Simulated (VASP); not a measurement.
Crystal: YFeS2.

```
CELL_PARAMETERS angstrom
0.00000 0.00000 5.60112
6.48277 0.00000 0.00000
3.24139 5.61667 -2.80056
ATOMIC_POSITIONS crystal
S 0.86500 0.08500 0.23000
S 0.63500 0.91500 0.77000
S 0.13500 0.31500 0.77000
S 0.36500 0.68500 0.23000
Y 0.28000 0.72000 0.56000
Y 0.72000 0.28000 0.44000
Fe 0.00000 0.00000 0.00000
Fe 0.50000 0.00000 0.00000
```

| Item | Value |
| --- | --- |
| Program | VASP 6.6.1 |
| Task | relaxation of cell and atoms |
| Functional | PBEsol |
| Potentials or basis | VASP PAW PBE potentials, release 64 (S, Y_sv, Fe) |
| Cutoff | 600 eV |
| k mesh | 4 × 4 × 4 |
| Occupations | fermi-dirac, width 0.012 eV |
| Spin | no spin polarisation |

At the start: pressure -9.0 GPa; volume 25.49 Å³/atom.

Where does the relaxation end?

Over 24 steps the energy falls by 148.6 meV/atom and the volume is 21.69 Å³/atom (-14.9 %); space group I222 (No. 23, to 0.1 Å) before and after.

The path:
```csv
step,energy change (eV),largest force (eV/Å),pressure (GPa),volume (Å³)
1,0.0000,0.9490,-8.99,203.95
2,-0.5944,1.3902,8.85,164.54
3,-0.9361,0.6595,0.32,177.68
4,-1.0654,0.3411,0.31,176.55
5,-1.0995,0.3587,0.45,175.61
6,-1.1402,0.2566,-0.72,176.99
7,-1.1460,0.2775,-1.26,177.66
8,-1.1712,0.1216,-0.28,175.26
9,-1.1737,0.1619,0.14,174.26
10,-1.1796,0.1218,0.05,174.23
11,-1.1858,0.0492,-0.17,174.15
12,-1.1865,0.0429,0.20,173.45
13,-1.1865,0.0353,0.12,173.59
14,-1.1872,0.0299,0.03,173.68
15,-1.1874,0.0527,-0.05,173.78
16,-1.1881,0.0426,-0.02,173.65
17,-1.1885,0.0232,0.05,173.41
18,-1.1887,0.0214,-0.07,173.63
19,-1.1887,0.0211,-0.10,173.67
20,-1.1888,0.0171,-0.06,173.62
21,-1.1889,0.0142,-0.03,173.58
22,-1.1889,0.0164,0.05,173.48
23,-1.1889,0.0132,0.00,173.54
24,-1.1889,0.0083,0.00,173.53
```

Final structure:
```xyz
8
Lattice="0.0000 0.0000 5.0102 6.4533 0.0000 0.0000 3.2267 5.3672 -2.5051" Properties=species:S:1:pos:R:3 pbc="T T T"
S     1.3534    1.1316    3.7847
S     8.3266    4.2356    1.2797
S     4.5800    4.2356   -1.2797
S     5.1000    1.1316    1.2254
Y     6.4533    2.9965    0.0000
Y     3.2267    2.3707    2.5051
Fe    0.0000    0.0000    0.0000
Fe    0.0000    0.0000    2.5051
```

Caveat: the PAW data sets were made with another functional, which shifts forces and pressure a little; the run has no spin polarisation.

The PBEsol cell relaxation behind this (8 atoms in its input) took 50 min of wall time on one MPI rank of Intel Xeon Platinum 8488C (Sapphire Rapids). Command: `mpirun -np 1 vasp_std > vasp.out`. The host was shared, so the time is rough.
